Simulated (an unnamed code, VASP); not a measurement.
# C: VASP beside the unnamed code

The input INCAR:

```
PREC = Accurate
ENCUT = 520
EDIFF = 1E-7
ISMEAR = 0
SIGMA = 0.15
LREAL = False
LASPH = True
NELM = 80
ALGO = Normal
ISIF = 2
LWAVE = False
LCHARG = False
GGA = PE
NBANDS = 16
```

KPOINTS

```
regular mesh
0
Gamma
  18 18 6
```

Contents of POSCAR:

```
C
1.0
    1.2332770792     -2.1360444277      0.0000000000
    1.2332770792      2.1360444277      0.0000000000
    0.0000000000      0.0000000000      8.7070252276
C
4
Direct
    0.1433034885      0.8566965115      0.7110726926
    0.5233621630      0.4766378370      0.2889269883
    0.8566965115      0.1433034885      0.2889273074
    0.4766378370      0.5233621630      0.7110730117
```

Input for the unnamed code:

```yaml
crystal:
  lattice:
    - [1.2332770792, -2.1360444277, 0.0]
    - [1.2332770792, 2.1360444277, 0.0]
    - [0.0, 0.0, 8.7070252276]
  atoms:
    - { symbol: C, position: [0.1433034885, 0.8566965115, 0.7110726926] }
    - { symbol: C, position: [0.523362163, 0.476637837, 0.2889269883] }
    - { symbol: C, position: [0.8566965115, 0.1433034885, 0.2889273074] }
    - { symbol: C, position: [0.476637837, 0.523362163, 0.7110730117] }
basis:
  ecutwfc: 520.0
kpoints:
  mp_grid: { grid: [18, 18, 6] }
hamiltonian:
  xc: pbe
  pseudopotentials: { kind: paw, paw: { folder: soft_1 } }
scf:
  occupations: { method: gaussian, width: 0.15 }
output:
  forces: true
  stress: true
  eigenvalues: true
```

Change from the starting cell: mode 1 frozen in at -0.256 Å and mode 6 at -0.342 Å (largest displacements).

Alike in both runs: task single point; functional PBE; k mesh 18 × 18 × 6; occupations gaussian, width 0.15 eV; no spin polarisation.

|  | VASP | unnamed code |
| --- | --- | --- |
| version | VASP 6.6.1 | unnamed code |
| potentials or method | VASP PAW PBE potentials, release 64 (C) | scalar-relativistic, plane waves, PAW |
| plane-wave cutoff (eV) | 520 | 520 |
| valence electrons in the cell | 16 | 16 |

```tsv
	VASP	unnamed code	unnamed code less VASP
gap on the k mesh at the Fermi level (eV)	0.05	0.05	0.000
least direct gap on the mesh (eV)	0.05	0.05	0.000
pressure (GPa)	0.4	0.1	-0.34
traceless stress, the component that is largest in VASP (GPa)	-0.10	0.31	+0.410
rms of the force components (eV/Å)	0.011	0.011	-0.0001
```

Atom by atom the forces differ by 0.000 eV/Å (rms over components). The functional is the same, so the differences come from potentials, cutoffs and numerics.

How long it took:

|  | VASP | unnamed code |
| --- | --- | --- |
| wall time | not given | 8.5 s |
| run on | 1 core | 4 threads |
| processor | AMD EPYC 9R45 (Zen 5) | Intel Xeon Platinum 8259CL (Skylake/Cascade Lake) |
| launch command | `mpirun -np 1 vasp_std > vasp.out` | `dft run input.yaml --threads 4 --pin off --max-ram 8192MiB --backend cpu --events-out ev --progress --plain --runs-dir out` |

Each time is that of a single run on a host shared with other jobs, which can slow it. A time includes anything else that the run computed. The unnamed code was a development build.
